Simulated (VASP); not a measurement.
# HBr (Cmc2_1) in VASP: G0W0 quasiparticle levels with r2SCAN

Aim: the G0W0 quasiparticle levels of HBr with r2SCAN.

All numbers are computed with VASP 6.6.1; they aren't measurements. Logs are shortened: lines on timing, memory, paths and dates and some standing lists are left out, and cuts for length are marked.

### Step 1. The cell of the first run

The structure is orthorhombic, space group Cmc2_1 (No. 36). Conventional cell: a = 6.113 Å, b = 5.226 Å, c = 5.383 Å, α = 90.00°, β = 90.00°, γ = 90.00°. H (site symmetry m) has 1 Br at 1.45 Å within 1.9 Å. Br (site symmetry m) has 1 H at 1.45 Å within 1.9 Å.

### Step 2. G0W0 quasiparticle levels, r2SCAN

The input, POSCAR:

```
HBr
1.0
    3.0562783649     -2.6130092332      0.0000000000
    3.0562783649      2.6130092332      0.0000000000
    0.0000000000      0.0000000000      5.3827816228
H Br
2 2
Direct
    0.9400964020      0.0599035980      0.1843387002
    0.0599035980      0.9400964020      0.6843387002
    0.7427133337      0.2572866663     -0.0053387002
    0.2572866663      0.7427133337      0.4946612998
```

The input, INCAR.step1:

```
SYSTEM = HBr
PREC     = Accurate       ! precision mode
ENCUT    = 500            ! plane-wave cutoff, eV
EDIFF    = 1E-8           ! SCF threshold, eV
ISMEAR   = 0              ! smearing method
SIGMA    = 0.01           ! smearing width, eV
LREAL    = .FALSE.        ! projectors in reciprocal space
LASPH    = .TRUE.         ! aspherical terms in the spheres
NELM     = 60             ! most SCF steps
ALGO     = Normal         ! electronic algorithm
LWAVE    = .TRUE.         ! write WAVECAR
LCHARG   = .FALSE.        ! write CHGCAR
METAGGA  = R2SCAN         ! meta-GGA
LMIXTAU  = .TRUE.
```

The input, INCAR.step2:

```
SYSTEM = HBr
PREC     = Accurate       ! precision mode
ENCUT    = 500            ! plane-wave cutoff, eV
EDIFF    = 1E-8           ! SCF threshold, eV
ISMEAR   = 0              ! smearing method
SIGMA    = 0.01           ! smearing width, eV
LREAL    = .FALSE.        ! projectors in reciprocal space
LASPH    = .TRUE.         ! aspherical terms in the spheres
NELM     = 1              ! most SCF steps
ALGO     = Exact          ! electronic algorithm
LWAVE    = .TRUE.         ! write WAVECAR
LCHARG   = .FALSE.        ! write CHGCAR
METAGGA  = R2SCAN         ! meta-GGA
LMIXTAU  = .TRUE.       
NBANDS   = 122            ! bands
LOPTICS  = .TRUE.         ! frequency-dependent dielectric function
ISTART   = 1
```

The input, INCAR.step3:

```
SYSTEM = HBr
PREC     = Accurate       ! precision mode
ENCUT    = 500            ! plane-wave cutoff, eV
EDIFF    = 1E-8           ! SCF threshold, eV
ISMEAR   = 0              ! smearing method
SIGMA    = 0.01           ! smearing width, eV
LREAL    = .FALSE.        ! projectors in reciprocal space
LASPH    = .TRUE.         ! aspherical terms in the spheres
ALGO     = EVGW0          ! electronic algorithm
LWAVE    = .FALSE.        ! write WAVECAR
LCHARG   = .FALSE.        ! write CHGCAR
METAGGA  = R2SCAN         ! meta-GGA
LMIXTAU  = .TRUE.       
NELMGW   = 1            
NBANDS   = 122            ! bands
ENCUTGW  = 150.0          ! cutoff of the response function
NOMEGA   = 48             ! frequency points
PRECFOCK = Fast         
ISTART   = 1            
NBANDSGW = 16
```

The input, KPOINTS:

```
Automatic mesh
0
G
  4 4 2
  0 0 0
```

Potentials or basis: VASP PAW PBE potentials, release 64 (H_GW, Br_GW).

Run with:

```console
$ cat potpaw_PBE.64/H_GW/POTCAR potpaw_PBE.64/Br_GW/POTCAR > POTCAR
$ cp INCAR.step1 INCAR
$ mpirun -np 1 vasp_std > vasp.out
$ cp INCAR.step2 INCAR
$ mpirun -np 1 vasp_std > vasp.out
$ cp INCAR.step3 INCAR
$ mpirun -np 1 vasp_std > vasp.out
```

OUTCAR:

```text
SYSTEM = HBr
   PREC = Accurate
   ENCUT = 500
   EDIFF = 1E-8
   ISMEAR = 0
   LREAL = .FALSE.
   LASPH = .TRUE.
   METAGGA = R2SCAN
   NELMGW = 1
   ENCUTGW = 150.0
   PRECFOCK = Fast
   ISTART = 1

 ion  position               nearest neighbor table
   1  0.940  0.060  0.184-   3 1.45
   2  0.060  0.940  0.684-   4 1.45
   3  0.743  0.257  0.995-   1 1.45
   4  0.257  0.743  0.495-   2 1.45

  LATTYP: Found a base centered orthorhombic cell.
 ALAT       =     5.2260184664
 B/A-ratio  =     1.1696393285
 C/A-ratio  =     1.0299966710

  Lattice vectors:

 A1 = (  -3.0562783649,  -2.6130092332,   0.0000000000)
 A2 = (   3.0562783649,  -2.6130092332,   0.0000000000)
 A3 = (   0.0000000000,   0.0000000000,   5.3827816228)

Analysis of symmetry for initial positions (statically):
=====================================================================
 Subroutine PRICEL returns:
 Original cell was already a primitive cell.

 Routine SETGRP: Setting up the symmetry group for a
 base centered orthorhombic supercell.

 Subroutine GETGRP returns: Found  4 space group operations
 (whereof  2 operations were pure point group operations)
 out of a pool of  8 trial point group operations.

The static configuration has the point symmetry C_1h.
 The point group associated with its full space group is C_2v.

Analysis of symmetry for dynamics (positions and initial velocities):
=====================================================================
 Subroutine PRICEL returns:
 Original cell was already a primitive cell.

 Routine SETGRP: Setting up the symmetry group for a
 base centered orthorhombic supercell.

 Subroutine GETGRP returns: Found  4 space group operations
 (whereof  2 operations were pure point group operations)
 out of a pool of  8 trial point group operations.

The dynamic configuration has the point symmetry C_1h.
 The point group associated with its full space group is C_2v.

 Subroutine INISYM returns: Found  4 space group operations
 (whereof  2 operations are pure point group operations),
 and found     1 'primitive' translations

----------------------------------------------------------------------------------------

                                     Primitive cell

  volume of cell :      85.9747

  direct lattice vectors                    reciprocal lattice vectors
     3.056278365 -2.613009233  0.000000000     0.163597664 -0.191350261  0.000000000
     3.056278365  2.613009233  0.000000000     0.163597664  0.191350261  0.000000000
     0.000000000  0.000000000  5.382781623     0.000000000  0.000000000  0.185777553

  length of vectors
     4.021026572  4.021026572  5.382781623     0.251752097  0.251752097  0.185777553

  position of ions in fractional coordinates (direct lattice)
     0.940096402  0.059903598  0.184338700
     0.059903598  0.940096402  0.684338700
     0.742713334  0.257286666  0.994661300
     0.257286666  0.742713334  0.494661300

  ion indices of the primitive-cell ions
   primitive index   ion index
                 1           1
                 2           2
                 3           3
                 4           4

----------------------------------------------------------------------------------------

 KPOINTS: Automatic mesh

Automatic generation of k-mesh.
 Grid dimensions read from file:
 generate k-points for:    4    4    2

 Generating k-lattice:

  Cartesian coordinates                     Fractional coordinates (reciprocal lattice)
     0.040899416 -0.047837565  0.000000000     0.250000000  0.000000000  0.000000000
     0.040899416  0.047837565  0.000000000     0.000000000  0.250000000  0.000000000
     0.000000000  0.000000000  0.092888777     0.000000000  0.000000000  0.500000000

  Length of vectors
     0.062938024  0.062938024  0.092888777

  Shift w.r.t. Gamma in fractional coordinates (k-lattice)
     0.000000000  0.000000000  0.000000000

 Subroutine IBZKPT returns following result:
 ===========================================

 Found     14 irreducible k-points:

 Following reciprocal coordinates:
            Coordinates               Weight
  0.000000  0.000000  0.000000      1.000000
  0.250000  0.000000  0.000000      4.000000
  0.500000  0.000000  0.000000      2.000000
  0.250000  0.250000  0.000000      2.000000
  0.500000  0.250000  0.000000      4.000000
 -0.250000  0.250000  0.000000      2.000000
  0.500000  0.500000  0.000000      1.000000
  0.000000  0.000000  0.500000      1.000000
  0.250000  0.000000  0.500000      4.000000
  0.500000  0.000000  0.500000      2.000000
  0.250000  0.250000  0.500000      2.000000
  0.500000  0.250000  0.500000      4.000000
 -0.250000  0.250000  0.500000      2.000000
  0.500000  0.500000  0.500000      1.000000
   k-points           NKPTS =     14   k-points in BZ     NKDIM =     32   number of bands    NBANDS=    122
   number of dos      NEDOS =    301   number of ions     NIONS =      4
   total plane-waves  NPLWV =  36000
   dimension x,y,z NGX =    30 NGY =   30 NGZ =   40
   dimension x,y,z NGXF=    60 NGYF=   60 NGZF=   80
   ions per type =               2   2
   NGX,Y,Z   is equivalent  to a cutoff of  12.40, 12.40, 12.35 a.u.
   NGXF,Y,Z  is equivalent  to a cutoff of  24.81, 24.81, 24.71 a.u.
 SYSTEM =  HBr
   PREC   = accura    normal or accurate (medium, high low for compatibility)
   ISTART =      1    job   : 0-new  1-cont  2-samecut
   ICHARG =      0    charge: 1-file 2-atom 10-const
   ISPIN  =      1    spin polarized calculation?
   LNONCOLLINEAR =      F non collinear calculations
   LSORBIT =      F    spin-orbit coupling
   LASPH  =      T    aspherical Exc in radial PAW
   ENCUT  =  500.0 eV  36.75 Ry    6.06 a.u.   7.33  7.33  9.81*2*pi/ulx,y,z
   NELM   =     60;   NELMIN=  2; NELMDL=  0     # of ELM steps
   EDIFF  = 0.1E-07   stopping-criterion for ELM
   LREAL  =      F    real-space projection
   EDIFFG = 0.1E-06   stopping-criterion for IOM
   NSW    =      0    number of steps for IOM
   IBRION =     -1    ionic relax: 0-MD 1-quasi-New 2-CG
   NFREE  =      0    steps in history (QN), initial steepest desc. (CG)
   ISIF   =      0    stress and relaxation
   ISYM   =      3    0-nonsym 1-usesym 2-fastsym
   POTIM  = 0.5000    time-step for ionic-motion
   TEBEG  =    0.0;   TEEND  =   0.0 temperature during run
   PSTRESS=    0.0 pullay stress
   NELECT =      16.0000    total number of electrons
   NUPDOWN=      -1.0000    fix difference up-down
   EMIN   =  10.00;   EMAX   =-10.00  energy-range for DOS
   EFERMI =   0.00;   METHOD = LEGACY
   ISMEAR =     0;   SIGMA  =   0.01  broadening in eV -4-tet -1-fermi 0-gaus
   EFERMI_NEDOS =   21; number of points for ismear=-14 and -15
   IALGO  =     38    algorithm
   IMIX   =      4    mixing-type and parameters
     AMIX     =   0.40;   BMIX     =  1.00
     AMIX_MAG =   1.60;   BMIX_MAG =  1.00
  volume/ion in A,a.u.               =      21.49       145.05
  Fermi-wavevector in a.u.,A,eV,Ry     =   0.934669  1.766269 11.886140  0.873607
  Thomas-Fermi vector in A             =   2.061498
   LORBIT       =      0    0 simple, 1 ext, 2 COOP (PROOUT), +10 PAW based schemes
   METAGGA = R2SCAN    functional components
   LHFCALC =     T    Hartree Fock is set to
   PRECFOCK=fast      Normal, Fast or Accurate (Low or Medium for compatibility)
   ENCUT4O =  -1.0   cutoff for four orbital integrals eV
   NKREDX  =     1    reduce k-point grid by
   NKREDY  =     1    reduce k-point grid by
   NKREDZ  =     1    reduce k-point grid by
   AEXX    =    1.0000 exact exchange contribution
   HFSCREEN=    0.0000 screening length (either q_TF or 0.3 A-1)
   HFSCREENC=   0.0000 screening length for correlation (either q_TF or 0.3 A-1)
   ENCUTFOCK=  -1.0 apply spherical cutoff to Coloumb kernel
   IVDW    =     0    specifies the selected vdW correction
   LEPSILON=     F    determine dielectric tensor
   LRPA    =     F    only Hartree local field effects (RPA)
   LRPAFORCE           =     F    calculate RPA forces
   ENCUTGW             = 150.0    cutoff for response function in eV
   ENCUTGWSOFT         = 120.0    soft cutoff for Coulomb kernel in GW response function in eV
   ENCUTLF             =  -1.0    cutoff for local field effects
   NELMGW              =     1    number of iterations in solving QP/BSE equation
   NELMHF              =     1    number of iterations in the inner HF iteration
   NKREDLFX            =     1    NKREDLFY  =   1   NKREDLFZ  =   1
 non-spin polarized calculation
 Gauss-broadening in eV      SIGMA  =   0.01
  energy-cutoff  :      500.00
  volume of cell :       85.97
 maximum number of plane-waves:      2204
 NGX is ok and might be reduce to    30
  NGX = 16; NGY = 16; NGZ = 24
   NGX = 15   NGY = 15   NGZ = 19
 maximum number of plane-waves:       368

 QP shifts <psi_nk| G(iteration)W_0 |psi_nk>: iteration 1
 for sc-GW calculations column KS-energies equals QP-energies in previous step
 and V_xc(KS)=  KS-energies - (<T + V_ion + V_H > + <T+V_H+V_ion>^1  + <V_x>^1)

 k-point   1 :       0.0000    0.0000    0.0000
  band No.  KS-energies  QP-energies   sigma(KS)   V_xc(KS)     V^pw_x(r,r')   Z            occupation Imag(sigma)

      1     -16.7701     -17.4098     -15.6220     -14.6853     -22.2239       0.6829       2.0000       1.1556
      2     -15.9671     -16.6112     -16.1589     -15.2215     -22.4339       0.6871       2.0000       1.0223
      3      -6.9403      -8.4579     -14.7574     -12.8000     -17.1549       0.7753       2.0000       0.1090
      4      -6.0680      -7.5133     -15.2432     -13.4095     -17.4124       0.7882       2.0000       0.0885
      5      -2.5430      -3.8484     -14.9635     -13.3459     -16.7663       0.8070       2.0000       0.0617
      6      -2.4303      -3.8642     -14.8114     -13.0302     -16.7554       0.8050       2.0000       0.0669
[... 8 lines left out ...]
     15      10.9290      11.8050      -6.7062      -7.7614      -3.3324       0.8303       0.0000      -0.0969
     16      12.1442      12.6851      -7.0883      -7.7578      -3.1745       0.8078       0.0000      -0.2124

 k-point   2 :       0.2500    0.0000    0.0000
  band No.  KS-energies  QP-energies   sigma(KS)   V_xc(KS)     V^pw_x(r,r')   Z            occupation Imag(sigma)

      1     -16.6285     -17.2649     -15.7242     -14.7927     -22.2701       0.6832       2.0000       1.1203
      2     -16.0171     -16.6582     -16.1240     -15.1905     -22.4248       0.6867       2.0000       1.0329
      3      -6.8224      -8.3306     -14.8775     -12.9412     -17.2127       0.7789       2.0000       0.1014
      4      -6.1393      -7.5901     -15.1274     -13.2853     -17.2901       0.7876       2.0000       0.0882
      5      -3.0883      -4.4822     -14.3091     -12.5726     -16.1869       0.8027       2.0000       0.0682
      6      -2.8636      -4.2826     -14.5063     -12.7405     -16.4174       0.8036       2.0000       0.0680
[... 8 lines left out ...]
     15      10.3849      11.0954      -6.5839      -7.4458      -3.1414       0.8244       0.0000      -0.1144
     16      10.8262      11.6258      -6.8678      -7.8453      -3.3083       0.8180       0.0000      -0.1195

 k-point   3 :       0.5000    0.0000    0.0000
  band No.  KS-energies  QP-energies   sigma(KS)   V_xc(KS)     V^pw_x(r,r')   Z            occupation Imag(sigma)

      1     -16.4202     -17.0447     -15.8966     -14.9767     -22.3558       0.6788       2.0000       1.0578
      2     -16.1329     -16.7763     -16.0193     -15.0841     -22.3765       0.6879       2.0000       1.0710
      3      -6.7232      -8.2282     -14.9862     -13.0636     -17.2602       0.7828       2.0000       0.0946
      4      -6.1874      -7.6397     -15.0487     -13.2059     -17.1993       0.7881       2.0000       0.0873
      5      -3.5575      -5.0455     -13.9216     -12.0598     -15.9225       0.7992       2.0000       0.0779
      6      -3.3481      -4.7869     -14.1881     -12.3904     -16.1421       0.8004       2.0000       0.0734
[... 194 lines left out ...]
      1     -16.2711     -16.9063     -15.9683     -15.0404     -22.3730       0.6845       2.0000       1.0627
      2     -16.2711     -16.9063     -15.9683     -15.0404     -22.3730       0.6845       2.0000       1.0627
      3      -6.7113      -8.2128     -14.7649     -12.8379     -17.0946       0.7792       2.0000       0.1035
      4      -6.7113      -8.2128     -14.7649     -12.8379     -17.0946       0.7792       2.0000       0.1035
      5      -2.8465      -4.3327     -14.4203     -12.5682     -16.4070       0.8024       2.0000       0.0723
      6      -2.8465      -4.3327     -14.4203     -12.5682     -16.4070       0.8024       2.0000       0.0723
[... 8 lines left out ...]
     15      10.7669      11.6889      -6.8380      -7.9593      -3.3248       0.8222       0.0000      -0.1104
     16      10.7669      11.6889      -6.8380      -7.9593      -3.3248       0.8222       0.0000      -0.1104

 k-point  14 :       0.5000    0.5000    0.5000
  band No.  KS-energies  QP-energies   sigma(KS)   V_xc(KS)     V^pw_x(r,r')   Z            occupation Imag(sigma)

      1     -16.1715     -16.8018     -16.0504     -15.1319     -22.4195       0.6862       2.0000       1.0400
      2     -16.1715     -16.8018     -16.0504     -15.1319     -22.4195       0.6862       2.0000       1.0400
      3      -6.5144      -7.9988     -15.0035     -13.1152     -17.2293       0.7861       2.0000       0.0919
      4      -6.5144      -7.9988     -15.0035     -13.1152     -17.2293       0.7861       2.0000       0.0919
      5      -3.4318      -4.9972     -14.0409     -12.0781     -16.1204       0.7975       2.0000       0.0816
      6      -3.4318      -4.9972     -14.0409     -12.0781     -16.1204       0.7975       2.0000       0.0816
[... 8 lines left out ...]
     15      10.5234      11.2383      -6.7867      -7.6579      -3.2352       0.8206       0.0000      -0.1348
     16      10.5234      11.2383      -6.7867      -7.6579      -3.2352       0.8206       0.0000      -0.1348
```

Wall time 10 min (1 thread of Intel Xeon Platinum 8375C at 2.90GHz (Ice Lake), shared host); peak memory 1.6 GiB.

Results:

```
Band gap on the k mesh, mean-field level : 5.22 eV, direct
Quasiparticle gap                        : 7.44 eV
Least direct quasiparticle gap           : 7.44 eV
```

Caveat: the k points lie up to 0.58 Å⁻¹ apart; bands, screening cutoff and mesh are small and nothing is extrapolated, so the quasiparticle values aren't converged. A k mesh can miss the band edges.
